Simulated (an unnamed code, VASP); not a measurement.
## One calculation of V, two programs

File INCAR:

```
PREC = Accurate ; ENCUT = 520
EDIFF = 1E-6 ; ISMEAR = -1
SIGMA = 0.05 ; LREAL = F
LASPH = T ; NELM = 150
ALGO = Normal ; ISIF = 2
LWAVE = F ; LCHARG = T
ISPIN = 2 ; MAGMOM = 1
LORBIT = 11 ; LMAXMIX = 4
LELF = T ; LVHAR = T
NBANDS = 16
```

File KPOINTS:

```
Automatic mesh
0
Gamma
  25 25 25
```

The input POSCAR:

```
V
1.0
   -1.5194440676      1.5194440676      1.5194440676
    1.5194440676     -1.5194440676      1.5194440676
    1.5194440676      1.5194440676     -1.5194440676
V
1
Direct
    0.0000000000      0.0000000000      0.0000000000
```

Input for the unnamed code:

```yaml
crystal:
  lattice:
    - [-1.5194440676, 1.5194440676, 1.5194440676]
    - [1.5194440676, -1.5194440676, 1.5194440676]
    - [1.5194440676, 1.5194440676, -1.5194440676]
  atoms:
    - { symbol: V, position: [0.0, 0.0, 0.0], spin: 1.0 }
hamiltonian:
  xc: lda
  pseudopotentials:
    kind: paw
    paw:
      V: "pseudopotentials/V.paw"
basis:
  ecutwfc: 420
  fft_grid_basis: typed
kpoints:
  mp_grid: { grid: [25, 25, 25], shift: [0, 0, 0] }
magnetization:
  spin_polarized: true
scf:
  occupations: { method: fermi_dirac, width: 0.05 }
output:
  stress: true
```

Alike in both runs: task single point; functional LDA; k mesh 25 × 25 × 25; occupations fermi-dirac, width 0.05 eV; collinear spin.

|  | VASP | unnamed code |
| --- | --- | --- |
| version | VASP 6.6.1 | unnamed code |
| potentials or method | VASP PAW LDA potentials, release 64 (V_sv), cutoff 520 eV | plane waves (420 eV) with PAW, scalar-relativistic |
| valence electrons in the cell | 13 | 13 |

|  | VASP | unnamed code | unnamed code less VASP |
| --- | --- | --- | --- |
| pressure (GPa) | -18.8 | -19.2 | -0.35 |
| net moment per atom (μB) | 0.00 | 0.00 | -0.001 |

LDA's correlation is that of Perdew and Zunger in VASP and of Perdew and Wang (1992) in the unnamed code. The unnamed code's warnings: seeded moment not kept.
